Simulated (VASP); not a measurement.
# La2O3 (P-3m1) in VASP: notebook

La2O3 is run at these levels: PBE; tasks: single point.

All numbers are computed with VASP 6.6.1; they aren't measurements. Logs are shortened: lines on timing, memory, paths and dates and some standing lists are left out, and cuts for length are marked.

## (1) The cell of the first run

The structure is trigonal, space group P-3m1 (No. 164). The conventional cell has a = 3.860 Å, b = 3.860 Å, c = 6.062 Å, α = 90.00°, β = 90.00°, γ = 120.00°. La (site symmetry 3m) has 7 O at 2.32 to 2.69 Å within 3.1 Å. O (site symmetry -3m) has 6 La at 2.69 Å and 6 O at 3.10 Å within 3.5 Å. O (site symmetry 3m) has 4 La at 2.32 to 2.41 Å and 6 O at 2.84 to 3.10 Å within 3.1 Å.

## (2) Single point, PBE (15.64 Å³/atom)

Contents of INCAR:

```
PREC = Accurate
ENCUT = 520
EDIFF = 1E-6
ISMEAR = 0
SIGMA = 0.01
LREAL = False
LASPH = True
NELM = 80
ALGO = Normal
ISIF = 2
LWAVE = False
LCHARG = False
GGA = PE
NBANDS = 28
```

Contents of KPOINTS:

```
regular mesh
0
Gamma
  6 6 4
```

Contents of POSCAR:

```
La2O3
1.0
    3.8598811239      0.0000000000      0.0000000000
   -1.9299405620      3.3427551089      0.0000000000
    0.0000000000      0.0000000000      6.0624971252
La O
2 3
Direct
    0.3333333333      0.6666666667      0.2473923120
    0.6666666667      0.3333333333      0.7526076880
    0.0000000000      0.0000000000      0.0000000000
    0.3333333333      0.6666666667      0.6452844952
    0.6666666667      0.3333333333      0.3547155048
```

Potentials or basis: VASP PAW PBE potentials, release 64 (La, O).

The run is started by

```sh
> cat potpaw_PBE.64/La/POTCAR potpaw_PBE.64/O/POTCAR > POTCAR
> mpirun -np 1 vasp_std > vasp.out
```

OUTCAR:

```text
PREC = Accurate
   ENCUT = 520
   EDIFF = 1E-6
   ISMEAR = 0
   LREAL = False
   LASPH = True
   NELM = 80
   ISIF = 2
   GGA = PE

 ion  position               nearest neighbor table
   1  0.333  0.667  0.247-   5 2.32   5 2.32   5 2.32   4 2.41   3 2.69   3 2.69   3 2.69
   2  0.667  0.333  0.753-   4 2.32   4 2.32   4 2.32   5 2.41   3 2.69   3 2.69   3 2.69
   3  0.000  0.000  0.000-   1 2.69   2 2.69   2 2.69   1 2.69   2 2.69   1 2.69
   4  0.333  0.667  0.645-   2 2.32   2 2.32   2 2.32   1 2.41
   5  0.667  0.333  0.355-   1 2.32   1 2.32   1 2.32   2 2.41

  LATTYP: Found a hexagonal cell.
 ALAT       =     3.8598811239
 C/A-ratio  =     1.5706434811

  Lattice vectors:

 A1 = (   3.8598811239,   0.0000000000,   0.0000000000)
 A2 = (  -1.9299405620,   3.3427551089,   0.0000000000)
 A3 = (   0.0000000000,   0.0000000000,   6.0624971252)

Analysis of symmetry for initial positions (statically):
=====================================================================
 Subroutine PRICEL returns:
 Original cell was already a primitive cell.

 Routine SETGRP: Setting up the symmetry group for a
 hexagonal supercell.

 Subroutine GETGRP returns: Found 12 space group operations
 (whereof 12 operations were pure point group operations)
 out of a pool of 24 trial point group operations.

The static configuration has the point symmetry D_3d.

Analysis of symmetry for dynamics (positions and initial velocities):
=====================================================================
 Subroutine PRICEL returns:
 Original cell was already a primitive cell.

 Routine SETGRP: Setting up the symmetry group for a
 hexagonal supercell.

 Subroutine GETGRP returns: Found 12 space group operations
 (whereof 12 operations were pure point group operations)
 out of a pool of 24 trial point group operations.

The dynamic configuration has the point symmetry D_3d.

 Subroutine INISYM returns: Found 12 space group operations
 (whereof 12 operations are pure point group operations),
 and found     1 'primitive' translations

----------------------------------------------------------------------------------------

                                     Primitive cell

  volume of cell :      78.2222

  direct lattice vectors                    reciprocal lattice vectors
     3.859881124  0.000000000  0.000000000     0.259075336  0.149577215  0.000000000
    -1.929940562  3.342755109  0.000000000     0.000000000  0.299154430  0.000000000
     0.000000000  0.000000000  6.062497125     0.000000000  0.000000000  0.164948532

  length of vectors
     3.859881124  3.859881124  6.062497125     0.299154430  0.299154430  0.164948532

  position of ions in fractional coordinates (direct lattice)
     0.333333333  0.666666667  0.247392312
     0.666666667  0.333333333  0.752607688
     0.000000000  0.000000000  0.000000000
     0.333333333  0.666666667  0.645284495
     0.666666667  0.333333333  0.354715505

  ion indices of the primitive-cell ions
   primitive index   ion index
                 1           1
                 2           2
                 3           3
                 4           4
                 5           5

----------------------------------------------------------------------------------------

 KPOINTS: regular mesh

Automatic generation of k-mesh.
 Grid dimensions read from file:
 generate k-points for:    6    6    4

 Generating k-lattice:

  Cartesian coordinates                     Fractional coordinates (reciprocal lattice)
     0.043179223  0.024929536  0.000000000     0.166666667 -0.000000000  0.000000000
     0.000000000  0.049859072  0.000000000     0.000000000  0.166666667  0.000000000
     0.000000000  0.000000000  0.041237133     0.000000000  0.000000000  0.250000000

  Length of vectors
     0.049859072  0.049859072  0.041237133

  Shift w.r.t. Gamma in fractional coordinates (k-lattice)
     0.000000000  0.000000000  0.000000000

 Subroutine IBZKPT returns following result:
 ===========================================

 Found     24 irreducible k-points:

 Following reciprocal coordinates:
            Coordinates               Weight
  0.000000  0.000000  0.000000      1.000000
  0.166667  0.000000  0.000000      6.000000
  0.333333 -0.000000  0.000000      6.000000
  0.500000 -0.000000  0.000000      3.000000
  0.166667  0.166667  0.000000      6.000000
  0.333333  0.166667  0.000000     12.000000
[... 16 lines left out ...]
  0.333333  0.166667  0.500000     12.000000
  0.333333  0.333333  0.500000      2.000000
   k-points           NKPTS =     24   k-points in BZ     NKDIM =     24   number of bands    NBANDS=     28
   number of dos      NEDOS =    301   number of ions     NIONS =      5
   total plane-waves  NPLWV =  43200
   dimension x,y,z NGX =    30 NGY =   30 NGZ =   48
   dimension x,y,z NGXF=    60 NGYF=   60 NGZF=   96
   ions per type =               2   3
   NGX,Y,Z   is equivalent  to a cutoff of  12.92, 12.92, 13.16 a.u.
   NGXF,Y,Z  is equivalent  to a cutoff of  25.84, 25.84, 26.33 a.u.
 SYSTEM =  unknown system
   PREC   = accura    normal or accurate (medium, high low for compatibility)
   ISTART =      0    job   : 0-new  1-cont  2-samecut
   ICHARG =      2    charge: 1-file 2-atom 10-const
   ISPIN  =      1    spin polarized calculation?
   LNONCOLLINEAR =      F non collinear calculations
   LSORBIT =      F    spin-orbit coupling
   LASPH  =      T    aspherical Exc in radial PAW
   ENCUT  =  520.0 eV  38.22 Ry    6.18 a.u.   7.18  7.18 11.27*2*pi/ulx,y,z
   NELM   =     80;   NELMIN=  2; NELMDL= -5     # of ELM steps
   EDIFF  = 0.1E-05   stopping-criterion for ELM
   LREAL  =      F    real-space projection
   EDIFFG = 0.1E-04   stopping-criterion for IOM
   NSW    =      0    number of steps for IOM
   IBRION =     -1    ionic relax: 0-MD 1-quasi-New 2-CG
   NFREE  =      0    steps in history (QN), initial steepest desc. (CG)
   ISIF   =      2    stress and relaxation
   ISYM   =      2    0-nonsym 1-usesym 2-fastsym
   POTIM  = 0.5000    time-step for ionic-motion
   TEBEG  =    0.0;   TEEND  =   0.0 temperature during run
   PSTRESS=    0.0 pullay stress
   NELECT =      40.0000    total number of electrons
   NUPDOWN=      -1.0000    fix difference up-down
   EMIN   =  10.00;   EMAX   =-10.00  energy-range for DOS
   EFERMI =   0.00;   METHOD = LEGACY
   ISMEAR =     0;   SIGMA  =   0.01  broadening in eV -4-tet -1-fermi 0-gaus
   EFERMI_NEDOS =   21; number of points for ismear=-14 and -15
   IALGO  =     38    algorithm
   IMIX   =      4    mixing-type and parameters
     AMIX     =   0.40;   BMIX     =  1.00
     AMIX_MAG =   1.60;   BMIX_MAG =  1.00
  volume/ion in A,a.u.               =      15.64       105.57
  Fermi-wavevector in a.u.,A,eV,Ry     =   1.309136  2.473909 23.318174  1.713837
  Thomas-Fermi vector in A             =   2.439755
   LORBIT       =      0    0 simple, 1 ext, 2 COOP (PROOUT), +10 PAW based schemes
   GGA     = PE    functional components
   LHFCALC =     F    Hartree Fock is set to
   AEXX    =    0.0000 exact exchange contribution
   IVDW    =     0    specifies the selected vdW correction
   LEPSILON=     F    determine dielectric tensor
   LRPA    =     F    only Hartree local field effects (RPA)
 non-spin polarized calculation
 Gauss-broadening in eV      SIGMA  =   0.01
  energy-cutoff  :      520.00
  volume of cell :       78.22
 maximum number of plane-waves:      2130
 NGX is ok and might be reduce to    30

 number of electron      40.0000008 magnetization

 Free energy of the ion-electron system (eV)
  ---------------------------------------------------
  ext. energy  EPLUGINS =         0.00000000
  ---------------------------------------------------
  free energy    TOTEN  =       -41.69602463 eV

  energy without entropy =      -41.69602463  energy(sigma->0) =      -41.69602463

 E-fermi :   6.4774     XC(G=0): -10.6908

 val. band max:        6.4316880902   @ k =   0.5000  -0.0000   0.5000
 cond. band min:      10.3163301702   @ k =   0.3333   0.3333   0.0000
 fundamental gap:      3.8846420800
 Fermi energy:         6.4774022980

 k-point     1 :       0.0000    0.0000    0.0000
  band No.  band energies     occupation
      1     -23.2507      2.00000
      2     -22.9574      2.00000
      3     -10.7233      2.00000
      4      -9.4137      2.00000
      5      -8.8738      2.00000
      6      -6.6917      2.00000
[... 20 lines left out ...]
     27      12.0670      0.00000
     28      12.3305      0.00000

 k-point     2 :       0.1667    0.0000    0.0000
  band No.  band energies     occupation
      1     -23.1926      2.00000
      2     -22.9323      2.00000
      3     -10.7365      2.00000
      4      -9.9125      2.00000
      5      -9.2064      2.00000
      6      -6.8156      2.00000
[... 20 lines left out ...]
     27      12.2067      0.00000
     28      12.2840      0.00000

 k-point     3 :       0.3333   -0.0000    0.0000
  band No.  band energies     occupation
      1     -23.0627      2.00000
      2     -22.8916      2.00000
      3     -10.9541      2.00000
      4     -10.7028      2.00000
      5      -9.2669      2.00000
      6      -7.0299      2.00000
[... 20 lines left out ...]
     27      12.1357      0.00000
     28      12.1456      0.00000

 k-point     4 :       0.5000   -0.0000    0.0000
  band No.  band energies     occupation
      1     -22.9808      2.00000
      2     -22.8859      2.00000
      3     -11.0912      2.00000
      4     -11.0770      2.00000
      5      -9.0555      2.00000
      6      -7.3956      2.00000
[... 20 lines left out ...]
     27      12.0381      0.00000
     28      12.1173      0.00000

 k-point     5 :       0.1667    0.1667    0.0000
  band No.  band energies     occupation
      1     -23.0979      2.00000
      2     -22.8996      2.00000
      3     -10.8750      2.00000
      4     -10.4730      2.00000
      5      -9.3983      2.00000
      6      -7.0929      2.00000
[... 20 lines left out ...]
     27      12.1573      0.00000
     28      12.2005      0.00000

 k-point     6 :       0.3333    0.1667    0.0000
  band No.  band energies     occupation
      1     -22.9825      2.00000
      2     -22.8844      2.00000
      3     -11.0842      2.00000
      4     -10.9676      2.00000
      5      -9.3289      2.00000
      6      -7.3145      2.00000
[... 463 lines left out ...]
      5      -8.8933      2.00000
      6      -6.9162      2.00000
[... 20 lines left out ...]
     27      12.0441      0.00000
     28      12.0639      0.00000

 k-point    22 :       0.1667    0.1667    0.5000
  band No.  band energies     occupation
      1     -23.0173      2.00000
      2     -22.9825      2.00000
      3     -10.9456      2.00000
      4     -10.5701      2.00000
      5      -9.0791      2.00000
      6      -6.9514      2.00000
[... 20 lines left out ...]
     27      12.0978      0.00000
     28      12.1999      0.00000

 k-point    23 :       0.3333    0.1667    0.5000
  band No.  band energies     occupation
      1     -22.9429      2.00000
      2     -22.9234      2.00000
      3     -11.2120      2.00000
      4     -11.0119      2.00000
      5      -9.1673      2.00000
      6      -7.1834      2.00000
[... 20 lines left out ...]
     27      12.0956      0.00000
     28      12.1010      0.00000

 k-point    24 :       0.3333    0.3333    0.5000
  band No.  band energies     occupation
      1     -22.9106      2.00000
      2     -22.9106      2.00000
      3     -11.1702      2.00000
      4     -11.1702      2.00000
      5      -9.4314      2.00000
      6      -7.4217      2.00000
[... 20 lines left out ...]
     27      12.0628      0.00000
     28      12.1187      0.00000

------------------------ aborting loop because EDIFF is reached ----------------------------------------

  FORCE on cell =-STRESS in cart. coord.  units (eV):
  Direction    XX          YY          ZZ          XY          YZ          ZX
  --------------------------------------------------------------------------------------
  -------------------------------------------------------------------------------------
  Total        4.6368811      4.6368811      3.5616202     -0.0000000      0.0000000     -0.0000000
  in kB       94.9743884     94.9743884     72.9504793     -0.0000000      0.0000000     -0.0000000
  external PRESSURE =      87.6330854 kB  Pullay stress =       0.0000000 kB

 VOLUME and BASIS-vectors are now :
 -----------------------------------------------------------------------------
  energy-cutoff  :      520.00
  volume of cell :       78.22
      direct lattice vectors                 reciprocal lattice vectors
     3.859881124  0.000000000  0.000000000     0.259075336  0.149577215  0.000000000
    -1.929940562  3.342755109  0.000000000     0.000000000  0.299154430  0.000000000
     0.000000000  0.000000000  6.062497125     0.000000000  0.000000000  0.164948532

 POSITION                                       TOTAL-FORCE (eV/Angst)
 -----------------------------------------------------------------------------------
     -0.00000      2.22850      1.49982        -0.000000     -0.000000     -0.477562
      1.92994      1.11425      4.56268         0.000000      0.000000      0.477562
      0.00000      0.00000      0.00000         0.000000      0.000000     -0.000000
     -0.00000      2.22850      3.91204        -0.000000      0.000000     -0.079135
      1.92994      1.11425      2.15046         0.000000      0.000000      0.079135
 -----------------------------------------------------------------------------------
    total drift:                               -0.000000      0.000000     -0.000000

  FREE ENERGIE OF THE ION-ELECTRON SYSTEM (eV)
  ---------------------------------------------------
  free  energy   TOTEN  =       -41.6960246303 eV

  energy  without entropy=      -41.6960246303  energy(sigma->0) =      -41.69602463
```

It took 78 s on 1 thread of Intel Xeon Platinum 8488C (Sapphire Rapids), shared host; peak memory 0.22 GiB.

Results:

```
Free energy            : -41.6960 eV
Pressure               : 8.8 GPa
Largest force          : 0.478 eV/Å
Band gap on the k mesh : 3.88 eV (least direct gap 3.93 eV)
```

Forces in eV/Å, atoms in the order of the input:
```
La   0.000  0.000 -0.478
La   0.000  0.000  0.478
O    0.000  0.000  0.000
O    0.000  0.000 -0.079
O    0.000  0.000  0.079
```

Stress tensor (GPa, compression positive):
```
9.50 0.00 0.00
0.00 9.50 0.00
0.00 0.00 7.30
```

Caveat: the cell stands under pressure; spin-orbit coupling is left out, which moves the levels of the heavy elements. A k mesh can miss the band edges.

## (3) Single point, PBE (16.14 Å³/atom)

This run uses another cell than the first one, of 16.14 Å³/atom.

Contents of INCAR:

```
SYSTEM = La2O3
PREC     = Accurate       ! precision mode
ENCUT    = 520            ! plane-wave cutoff, eV
EDIFF    = 1E-6           ! SCF threshold, eV
ISMEAR   = 0              ! smearing method
SIGMA    = 0.01           ! smearing width, eV
LREAL    = .FALSE.        ! projectors in reciprocal space
LASPH    = .TRUE.         ! aspherical terms in the spheres
NELM     = 100            ! most SCF steps
ALGO     = Normal         ! electronic algorithm
ISIF     = 2              ! what is computed and relaxed
LWAVE    = .FALSE.        ! write WAVECAR
LCHARG   = .FALSE.        ! write CHGCAR
GGA      = PE             ! functional
NBANDS   = 28             ! bands
```

Contents of KPOINTS:

```
regular mesh
0
G
  6 6 4
  0 0 0
```

Edit POSCAR of step 2 so:

```diff
@@ -2,5 +2,5 @@
 1.0
-    3.8598811239      0.0000000000      0.0000000000
-   -1.9299405620      3.3427551089      0.0000000000
-    0.0000000000      0.0000000000      6.0624971252
+    3.9005144376      0.0000000000      0.0000000000
+   -1.9502572188      3.3779445908      0.0000000000
+    0.0000000000      0.0000000000      6.1263175744
 La O
```

Potentials or basis: VASP PAW PBE potentials, release 64 (La, O).

The run is started by

```sh
> cat potpaw_PBE.64/La/POTCAR potpaw_PBE.64/O/POTCAR > POTCAR
> mpirun -np 1 vasp_std > vasp.out
```

It took 79 s on 1 thread of Intel Xeon Platinum 8488C (Sapphire Rapids), shared host; peak memory 0.22 GiB.

Results (log left out):

* Free energy: -41.7958 eV
* Pressure: 3.9 GPa
* Largest force: 0.219 eV/Å
* Band gap on the k mesh: 3.88 eV (least direct gap 3.96 eV)

Forces on the atoms (eV/Å):
```
La   0.000  0.000 -0.219
La   0.000  0.000  0.219
O    0.000  0.000  0.000
O    0.000  0.000 -0.035
O    0.000  0.000  0.035
```

Stress tensor (GPa, compression positive):
```
4.20 0.00 0.00
0.00 4.20 0.00
0.00 0.00 3.21
```

Levels at points of the mesh, in eV from the valence-band top:
| k point | band 18 | band 19 | band 20 | band 21 | band 22 | band 23 |
| --- | --- | --- | --- | --- | --- | --- |
| (0.00, 0.00, 0.00) | -0.38 | -0.38 | -0.13 | 4.34 | 4.70 | 4.70 |
| (0.50, 0.00, 0.00) | -0.67 | -0.39 | -0.31 | 3.89 | 4.77 | 5.25 |
| (0.00, 0.00, 0.50) | -0.80 | -0.28 | -0.28 | 4.75 | 4.83 | 4.83 |
| (0.50, 0.00, 0.50) | -0.72 | -0.35 | 0.00 | 4.45 | 4.66 | 5.14 |

Caveat: the cell stands under pressure; spin-orbit coupling is left out, which moves the levels of the heavy elements.
